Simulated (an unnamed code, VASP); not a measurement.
# One calculation of FeSi, two programs

```
CELL_PARAMETERS angstrom
2.72701 0.00000 0.00000
0.00000 2.72701 0.00000
0.00000 0.00000 2.72701
ATOMIC_POSITIONS crystal
Si 0.50000 0.50000 0.50000
Fe 0.00000 0.00000 0.00000
```

Alike in both runs: functional r2SCAN; k mesh 16 × 16 × 16; occupations gaussian, width 0.1 eV; collinear spin.

The unnamed code relaxed the structure, and its values are those at the end. VASP's run is a single point on that final structure, the one shown.

|  | VASP | unnamed code |
| --- | --- | --- |
| version | VASP 6.6.1 | unnamed code |
| potentials or method | VASP PAW PBE potentials, release 64 (Si, Fe) | scalar-relativistic, plane waves, PAW |
| plane-wave cutoff (eV) | 520 | 500 |
| valence electrons in the cell | 12 | 20 |

```tsv
	VASP	unnamed code	unnamed code less VASP
gap on the k mesh at the Fermi level (eV)	none	none	-
pressure (GPa)	0.5	0.0	-0.49
net moment per atom (μB)	0.00	0.00	0.000
```

VASP's potentials were made for PBE, not for r2SCAN. A gap of «none» marks a metal or a gap that the smearing closes. VASP's potentials hold 12 valence electrons a cell and the unnamed code's 20, so a difference there can come from the potentials and not from the codes. The unnamed code's warnings: seeded moment not kept.
